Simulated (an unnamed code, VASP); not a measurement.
**BP: VASP beside the unnamed code**

```
CELL_PARAMETERS angstrom
0.00000 2.26900 2.26900
2.26900 0.00000 2.26900
2.26900 2.26900 0.00000
ATOMIC_POSITIONS crystal
P 0.75000 0.75000 0.75000
B 0.00000 0.00000 0.00000
```

Alike in both runs: functional HF; k mesh 6 × 6 × 6; occupations fermi-dirac, width 0.05 eV; no spin polarisation.

|  | VASP | unnamed code |
| --- | --- | --- |
| version | VASP 6.6.1 | unnamed code |
| potentials or method | VASP PAW PBE potentials, release 64 (P, B_h) | unnamed-code PAW |
| plane-wave cutoff (eV) | 1000 | 420 |
| valence electrons in the cell | 8 | 8 |
| task | single point | band structure |

The unnamed code gave:

- gap on the k mesh at the Fermi level (eV): 7.99
- least direct gap on the mesh (eV): 10.73

Estimate VASP's values.

gap on the k mesh at the Fermi level (eV): 8.09; least direct gap on the mesh (eV): 10.85.

VASP's potentials were made for PBE, not for HF.

Noted on the unnamed code's run: the k mesh misses the band edges, so the gap on the mesh is wider than the one along the path.

Time and hardware:

- unnamed code: 57 s of wall time on 2 threads of an Arm Neoverse V2, started by `dft run input.yaml --threads 2 --pin off --max-ram 5632MiB --backend cpu --events-out ev --progress --plain --runs-dir out`.

Each run was timed once on a host shared with other jobs, which can slow it. A run may also have computed things that aren't shown. The unnamed code was a development build.
